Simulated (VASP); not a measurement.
Here is a VASP 6.6.1 calculation.

The input INCAR:

```
SYSTEM = HfB2
  PREC = Accurate
  ENCUT = 420
  EDIFF = 1E-8
  ISMEAR = -1
  SIGMA = 0.05
  LREAL = .False.
  LASPH = .True.
  NELM = 120
  ALGO = Normal
  ISIF = 2
  LWAVE = .False.
  LCHARG = .False.
  GGA = PS
  LEFG = .True.
  NBANDS = 15
  GGA_COMPAT = .False.
```

KPOINTS

```
Automatic mesh
0
Gamma
  10 10 8
  0 0 0
```

The input POSCAR:

```
HfB2
1.0
    3.1326790839      0.0000000000      0.0000000000
   -1.5663395419      2.7129796685      0.0000000000
    0.0000000000      0.0000000000      3.4792139900
Hf B
1 2
Direct
    0.0000000000      0.0000000000      0.0000000000
    0.3333333333      0.6666666667      0.5000000000
    0.6666666667      0.3333333333      0.5000000000
```

Potentials or basis: VASP PAW PBE potentials, release 64 (Hf_pv, B).

Launch:

```sh
$ cat potpaw_PBE.64/Hf_pv/POTCAR potpaw_PBE.64/B/POTCAR > POTCAR
$ mpirun -np 1 vasp_std > vasp.out
```

(1) Predict the band gap on the k mesh.

(2) Estimate the pressure.

Results:

(1) zero (bands 8 and 9 overlap by 0.84 eV).

(2) -3.2 GPa.

Caveat: the cell stands under tension; without QUAD_EFG the Cq values of the log hold for a quadrupole moment of 1 mb, not for the nuclei; the PAW data sets were made with another functional, which shifts forces and pressure a little; spin-orbit coupling is left out, which moves the levels of the heavy elements.

Run time: the VASP run behind this (3 atoms in its input) took 15 s on one MPI rank of Intel Xeon 8481C. The host was shared with other jobs, which can slow a run.
